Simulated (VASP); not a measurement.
# SiGe in VASP: further runs

The runs below take SiGe through single point, with LDA.

Program: VASP 6.6.1. These are calculated values, not measurements. Logs are shortened: lines on timing, memory, paths and dates and some standing lists are left out, and cuts for length are marked.

### 1 The cell of the first run

The cell holds a slab with vacuum, 2 atoms: a = 4.030 Å, b = 4.030 Å, c = 28.000 Å, α = 90.00°, β = 90.00°, γ = 120.00°.

### 2 Single point, LDA

File INCAR:

```
PREC     = Accurate       # precision mode
ENCUT    = 410            # plane-wave cutoff, eV
EDIFF    = 1E-6           # SCF threshold, eV
ISMEAR   = 0              # smearing method
SIGMA    = 0.1            # smearing width, eV
LREAL    = F              # projectors in reciprocal space
LASPH    = T              # aspherical terms in the spheres
NELM     = 120            # most SCF steps
ALGO     = Normal         # electronic algorithm
ISIF     = 2              # what is computed and relaxed
LWAVE    = F              # write WAVECAR
LCHARG   = F              # write CHGCAR
LDIPOL   = T            
IDIPOL   = 3            
DIPOL    = 0.5 0.5 0.500
GGA      = CA             # functional
NBANDS   = 16             # bands
GGA_COMPAT= F            
NELMDL   = -8
```

File KPOINTS:

```
regular mesh
0
Gamma
  12 12 1
```

File POSCAR:

```
SiGe
1.0
    4.0300000000      0.0000000000      0.0000000000
   -2.0150000000      3.4900823773      0.0000000000
    0.0000000000      0.0000000000     28.0000000000
Si Ge
1 1
Direct
    0.3333333333      0.6666666667      0.5153035714
    0.6666666667      0.3333333333      0.4846964286
```

Potentials or basis: VASP PAW LDA potentials, release 64 (Si, Ge_d).

On the command line:

```console
$ cat potpaw_LDA.64/Si/POTCAR potpaw_LDA.64/Ge_d/POTCAR > POTCAR
$ mpirun -np 1 vasp_std > vasp.out
```

OUTCAR:

```text
PREC = Accurate
   ENCUT = 410
   EDIFF = 1E-6
   ISMEAR = 0
   LREAL = F
   LASPH = T
   NELM = 120
   ISIF = 2
   GGA = CA
   NELMDL = -8

 ion  position               nearest neighbor table
   1  0.333  0.667  0.515-   2 2.48   2 2.48   2 2.48
   2  0.667  0.333  0.485-   1 2.48   1 2.48   1 2.48

  LATTYP: Found a hexagonal cell.
 ALAT       =     4.0300000000
 C/A-ratio  =     6.9478908189

  Lattice vectors:

 A1 = (   4.0300000000,   0.0000000000,   0.0000000000)
 A2 = (  -2.0150000000,   3.4900823773,   0.0000000000)
 A3 = (   0.0000000000,   0.0000000000,  28.0000000000)

Analysis of symmetry for initial positions (statically):
=====================================================================
 Subroutine PRICEL returns:
 Original cell was already a primitive cell.

 Routine SETGRP: Setting up the symmetry group for a
 hexagonal supercell.

 Subroutine GETGRP returns: Found  6 space group operations
 (whereof  6 operations were pure point group operations)
 out of a pool of 24 trial point group operations.

The static configuration has the point symmetry C_3v.

Analysis of symmetry for dynamics (positions and initial velocities):
=====================================================================
 Subroutine PRICEL returns:
 Original cell was already a primitive cell.

 Routine SETGRP: Setting up the symmetry group for a
 hexagonal supercell.

 Subroutine GETGRP returns: Found  6 space group operations
 (whereof  6 operations were pure point group operations)
 out of a pool of 24 trial point group operations.

The dynamic configuration has the point symmetry C_3v.

 Subroutine INISYM returns: Found  6 space group operations
 (whereof  6 operations are pure point group operations),
 and found     1 'primitive' translations

----------------------------------------------------------------------------------------

                                     Primitive cell

  volume of cell :     393.8209

  direct lattice vectors                    reciprocal lattice vectors
     4.030000000  0.000000000  0.000000000     0.248138958  0.143263094  0.000000000
    -2.015000000  3.490082377  0.000000000     0.000000000  0.286526188  0.000000000
     0.000000000  0.000000000 28.000000000     0.000000000  0.000000000  0.035714286

  length of vectors
     4.030000000  4.030000000 28.000000000     0.286526188  0.286526188  0.035714286

  position of ions in fractional coordinates (direct lattice)
     0.333333333  0.666666667  0.515303571
     0.666666667  0.333333333  0.484696429

  ion indices of the primitive-cell ions
   primitive index   ion index
                 1           1
                 2           2

----------------------------------------------------------------------------------------

 KPOINTS: regular mesh

Automatic generation of k-mesh.
 Grid dimensions read from file:
 generate k-points for:   12   12    1

 Generating k-lattice:

  Cartesian coordinates                     Fractional coordinates (reciprocal lattice)
     0.020678246  0.011938591  0.000000000     0.083333333  0.000000000  0.000000000
     0.000000000  0.023877182  0.000000000     0.000000000  0.083333333  0.000000000
     0.000000000  0.000000000  0.035714286     0.000000000  0.000000000  1.000000000

  Length of vectors
     0.023877182  0.023877182  0.035714286

  Shift w.r.t. Gamma in fractional coordinates (k-lattice)
     0.000000000  0.000000000  0.000000000

 Subroutine IBZKPT returns following result:
 ===========================================

 Found     19 irreducible k-points:

 Following reciprocal coordinates:
            Coordinates               Weight
  0.000000  0.000000  0.000000      1.000000
  0.083333  0.000000  0.000000      6.000000
  0.166667  0.000000  0.000000      6.000000
  0.250000  0.000000  0.000000      6.000000
  0.333333 -0.000000  0.000000      6.000000
  0.416667  0.000000  0.000000      6.000000
[... 11 lines left out ...]
  0.333333  0.250000  0.000000     12.000000
  0.333333  0.333333  0.000000      2.000000
   k-points           NKPTS =     19   k-points in BZ     NKDIM =     19   number of bands    NBANDS=     16
   number of dos      NEDOS =    301   number of ions     NIONS =      2
   total plane-waves  NPLWV = 150528
   dimension x,y,z NGX =    28 NGY =   28 NGZ =  192
   dimension x,y,z NGXF=    56 NGYF=   56 NGZF=  384
   ions per type =               1   1
   NGX,Y,Z   is equivalent  to a cutoff of  11.55, 11.55, 11.40 a.u.
   NGXF,Y,Z  is equivalent  to a cutoff of  23.10, 23.10, 22.80 a.u.
 SYSTEM =  unknown system
   PREC   = accura    normal or accurate (medium, high low for compatibility)
   ISTART =      0    job   : 0-new  1-cont  2-samecut
   ICHARG =      2    charge: 1-file 2-atom 10-const
   ISPIN  =      1    spin polarized calculation?
   LNONCOLLINEAR =      F non collinear calculations
   LSORBIT =      F    spin-orbit coupling
   LASPH  =      T    aspherical Exc in radial PAW
   ENCUT  =  410.0 eV  30.13 Ry    5.49 a.u.   6.65  6.65 46.23*2*pi/ulx,y,z
   NELM   =    120;   NELMIN=  2; NELMDL= -8     # of ELM steps
   EDIFF  = 0.1E-05   stopping-criterion for ELM
   LREAL  =      F    real-space projection
   EDIFFG = 0.1E-04   stopping-criterion for IOM
   NSW    =      0    number of steps for IOM
   IBRION =     -1    ionic relax: 0-MD 1-quasi-New 2-CG
   NFREE  =      0    steps in history (QN), initial steepest desc. (CG)
   ISIF   =      2    stress and relaxation
   ISYM   =      2    0-nonsym 1-usesym 2-fastsym
   POTIM  = 0.5000    time-step for ionic-motion
   TEBEG  =    0.0;   TEEND  =   0.0 temperature during run
   PSTRESS=    0.0 pullay stress
   NELECT =      18.0000    total number of electrons
   NUPDOWN=      -1.0000    fix difference up-down
   EMIN   =  10.00;   EMAX   =-10.00  energy-range for DOS
   EFERMI =   0.00;   METHOD = LEGACY
   ISMEAR =     0;   SIGMA  =   0.10  broadening in eV -4-tet -1-fermi 0-gaus
   EFERMI_NEDOS =   21; number of points for ismear=-14 and -15
   IALGO  =     38    algorithm
   IMIX   =      4    mixing-type and parameters
     AMIX     =   0.40;   BMIX     =  1.00
     AMIX_MAG =   1.60;   BMIX_MAG =  1.00
  volume/ion in A,a.u.               =     196.91      1328.82
  Fermi-wavevector in a.u.,A,eV,Ry     =   0.585328  1.106110  4.661479  0.342609
  Thomas-Fermi vector in A             =   1.631374
   LORBIT       =      0    0 simple, 1 ext, 2 COOP (PROOUT), +10 PAW based schemes
   GGA     = CA    functional components
   LHFCALC =     F    Hartree Fock is set to
   AEXX    =    0.0000 exact exchange contribution
   IVDW    =     0    specifies the selected vdW correction
   LEPSILON=     F    determine dielectric tensor
   LRPA    =     F    only Hartree local field effects (RPA)
 non-spin polarized calculation
 Gauss-broadening in eV      SIGMA  =   0.10
  energy-cutoff  :      410.00
  volume of cell :      393.82
 maximum number of plane-waves:      7521
 NGX is ok and might be reduce to    28
   NGX = 13   NGY = 13   NGZ = 93

 dipolmoment           0.000000      0.000000     -0.000352 electrons x Angstroem

 number of electron      18.0000000 magnetization

 dipolmoment           0.000000      0.000000      0.003278 electrons x Angstroem

 Free energy of the ion-electron system (eV)
  ---------------------------------------------------
  ext. energy  EPLUGINS =         0.00000000
  ---------------------------------------------------
  free energy    TOTEN  =        -9.41800240 eV

  energy without entropy =       -9.41588952  energy(sigma->0) =       -9.41694596

 E-fermi :  -3.7480     XC(G=0):  -1.6534

 val. band max:       -3.7550495702   @ k =   0.3333   0.3333   0.0000
 cond. band min:      -3.3309656117   @ k =   0.3333   0.2500   0.0000
 fundamental gap:      0.4240839586
 Fermi energy:        -3.7480393207

 k-point     1 :       0.0000    0.0000    0.0000
  band No.  band energies     occupation
      1     -27.9448      2.00000
      2     -27.9157      2.00000
      3     -27.9157      2.00000
      4     -27.8424      2.00000
      5     -27.8424      2.00000
      6     -14.0480      2.00000
[... 8 lines left out ...]
     15       1.0209      0.00000
     16       1.3372      0.00000

 k-point     2 :       0.0833    0.0000    0.0000
  band No.  band energies     occupation
      1     -27.9445      2.00000
      2     -27.9158      2.00000
      3     -27.9157      2.00000
      4     -27.8424      2.00000
      5     -27.8420      2.00000
      6     -13.9749      2.00000
[... 8 lines left out ...]
     15       1.1000      0.00000
     16       1.4027      0.00000

 k-point     3 :       0.1667    0.0000    0.0000
  band No.  band energies     occupation
      1     -27.9438      2.00000
      2     -27.9163      2.00000
      3     -27.9158      2.00000
      4     -27.8425      2.00000
      5     -27.8408      2.00000
      6     -13.7575      2.00000
[... 8 lines left out ...]
     15       1.3312      0.00000
     16       1.5875      0.00000

 k-point     4 :       0.2500    0.0000    0.0000
  band No.  band energies     occupation
      1     -27.9429      2.00000
      2     -27.9170      2.00000
      3     -27.9159      2.00000
      4     -27.8426      2.00000
      5     -27.8392      2.00000
      6     -13.4040      2.00000
[... 8 lines left out ...]
     15       1.8334      0.00000
     16       2.1395      0.00000

 k-point     5 :       0.3333   -0.0000    0.0000
  band No.  band energies     occupation
      1     -27.9419      2.00000
      2     -27.9177      2.00000
      3     -27.9160      2.00000
      4     -27.8428      2.00000
      5     -27.8375      2.00000
      6     -12.9364      2.00000
[... 8 lines left out ...]
     15       2.4331      0.00000
     16       2.7625      0.00000

 k-point     6 :       0.4167    0.0000    0.0000
  band No.  band energies     occupation
      1     -27.9413      2.00000
      2     -27.9182      2.00000
      3     -27.9161      2.00000
      4     -27.8429      2.00000
      5     -27.8364      2.00000
      6     -12.4264      2.00000
[... 8 lines left out ...]
     15       3.0585      0.00000
     16       3.2419      0.00000
[... 172 lines left out ...]
 k-point    16 :       0.4167    0.1667    0.0000
  band No.  band energies     occupation
      1     -27.9408      2.00000
      2     -27.9182      2.00000
      3     -27.9165      2.00000
      4     -27.8418      2.00000
      5     -27.8367      2.00000
      6     -11.9350      2.00000
[... 8 lines left out ...]
     15       4.0308      0.00000
     16       4.1205      0.00000

 k-point    17 :       0.2500    0.2500    0.0000
  band No.  band energies     occupation
      1     -27.9410      2.00000
      2     -27.9179      2.00000
      3     -27.9166      2.00000
      4     -27.8415      2.00000
      5     -27.8375      2.00000
      6     -12.2499      2.00000
[... 8 lines left out ...]
     15       3.1150      0.00000
     16       3.3881      0.00000

 k-point    18 :       0.3333    0.2500    0.0000
  band No.  band energies     occupation
      1     -27.9406      2.00000
      2     -27.9180      2.00000
      3     -27.9168      2.00000
      4     -27.8409      2.00000
      5     -27.8375      2.00000
      6     -11.7957      2.00000
[... 8 lines left out ...]
     15       3.2042      0.00000
     16       3.9643      0.00000

 k-point    19 :       0.3333    0.3333    0.0000
  band No.  band energies     occupation
      1     -27.9405      2.00000
      2     -27.9179      2.00000
      3     -27.9169      2.00000
      4     -27.8404      2.00000
      5     -27.8379      2.00000
      6     -11.5502      2.00000
[... 8 lines left out ...]
     15       3.1014      0.00000
     16       3.2182      0.00000

------------------------ aborting loop because EDIFF is reached ----------------------------------------

 vacuum level on the upper side and lower side of the slab       (xc-potential included)         0.011        -0.031

  FORCE on cell =-STRESS in cart. coord.  units (eV):
  Direction    XX          YY          ZZ          XY          YZ          ZX
  --------------------------------------------------------------------------------------
  -------------------------------------------------------------------------------------
  Total       -2.9954293     -2.9954293     -1.2687812      0.0000000      0.0000000      0.0000000
  in kB      -12.1862730    -12.1862730     -5.1617689      0.0000000      0.0000000      0.0000000
  external PRESSURE =      -9.8447716 kB  Pullay stress =       0.0000000 kB

 VOLUME and BASIS-vectors are now :
 -----------------------------------------------------------------------------
  energy-cutoff  :      410.00
  volume of cell :      393.82
      direct lattice vectors                 reciprocal lattice vectors
     4.030000000  0.000000000  0.000000000     0.248138958  0.143263094  0.000000000
    -2.015000000  3.490082377  0.000000000     0.000000000  0.286526188  0.000000000
     0.000000000  0.000000000 28.000000000     0.000000000  0.000000000  0.035714286

 POSITION                                       TOTAL-FORCE (eV/Angst)
 -----------------------------------------------------------------------------------
     -0.00000      2.32672     14.42850         0.000000      0.000000     -1.414121
      2.01500      1.16336     13.57150        -0.000000      0.000000      1.414121
 -----------------------------------------------------------------------------------
    total drift:                               -0.000000      0.000000      0.000526

  FREE ENERGIE OF THE ION-ELECTRON SYSTEM (eV)
  ---------------------------------------------------
  free  energy   TOTEN  =        -9.4180023958 eV

  energy  without entropy=       -9.4158895221  energy(sigma->0) =       -9.41694596

 vacuum level on the upper side and lower side of the slab         1.067         1.024
```

Wall time 6.8 min (1 thread of Intel Xeon 8481C, shared host); peak memory 0.33 GiB.

Results:

```
Free energy            : -9.4180 eV
Largest force          : 1.414 eV/Å
Band gap on the k mesh : 0.03 eV
```

Forces on the atoms (eV/Å):
```
Si   0.000  0.000 -1.414
Ge   0.000  0.000  1.414
```

Levels at points of the mesh, in eV from the valence-band top:
| k point | band 6 | band 7 | band 8 | band 9 | band 10 | band 11 | band 12 | band 13 |
| --- | --- | --- | --- | --- | --- | --- | --- | --- |
| (0.00, 0.00, 0.00) | -10.26 | -3.38 | -0.01 | -0.01 | 1.42 | 1.96 | 3.83 | 3.83 |
| (0.50, 0.00, 0.00) | -8.36 | -6.43 | -1.41 | -1.07 | 0.58 | 1.98 | 5.06 | 6.19 |

Caveat: the smearing spreads over this small gap; semilocal functionals underestimate gaps, and a narrow one can read as zero.

(Continued in part 2 of 2.)

The gap in the log of VASP goes by the Fermi energy; the results here count the filled bands.